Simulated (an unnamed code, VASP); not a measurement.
# CsRb: VASP beside the unnamed code

File INCAR:

```
PREC = Accurate
ENCUT = 520
EDIFF = 1E-7
ISMEAR = -1
SIGMA = 0.1
LREAL = False
LASPH = True
NELM = 60
ALGO = Normal
ISIF = 2
LWAVE = False
LCHARG = False
GGA = PS
NBANDS = 16
```

File KPOINTS:

```
Automatic mesh
0
Gamma
  7 7 4
```

The input POSCAR:

```
CsRb
1.0
    5.2266550000      0.0000000000      0.0000000000
   -1.6952888827      4.9440790946      0.0000000000
    0.0000000000      0.0000000000      8.3899400000
Cs Rb
1 1
Direct
    0.0000000000      0.0000000000      0.0000000000
    0.5000000000      0.5000000000      0.5000000000
```

Input for the unnamed code:

```yaml
crystal:
  lattice:
    a: 5.226655
    b: 5.226655
    c: 8.38994
    alpha: 90.0
    beta: 90.0
    gamma: 108.92647
  atoms:
    - { symbol: Cs, position: [0.0, 0.0, 0.0] }
    - { symbol: Rb, position: [0.5, 0.5, 0.5] }
kpoints:
  mp_grid:
    grid: [7, 7, 4]
hamiltonian:
  xc: pbesol
  pseudopotentials:
    kind: paw
scf:
  convergence:
    dr2_threshold: 1.0e-10
  occupations:
    method: fermi_dirac
    width: 0.1
output:
  forces: true
  stress: true
  eigenvalues: true
```

Alike in both runs: task single point; functional PBEsol; k mesh 7 × 7 × 4; occupations fermi-dirac, width 0.1 eV; no spin polarisation.

|  | VASP | unnamed code |
| --- | --- | --- |
| version | VASP 6.6.1 | unnamed code |
| potentials or method | VASP PAW PBE potentials, release 64 (Cs_sv, Rb_sv), cutoff 520 eV | plane waves, PAW |
| valence electrons in the cell | 18 | 18 |

```csv
,VASP,unnamed code,unnamed code less VASP
gap on the k mesh at the Fermi level (eV),none,none,-
pressure (GPa),-0.2,-0.2,0.00
```

VASP's potentials were made for PBE, not for PBEsol. A gap of «none» marks a metal or a gap that the smearing closes.

Neither program's run includes spin-orbit coupling.
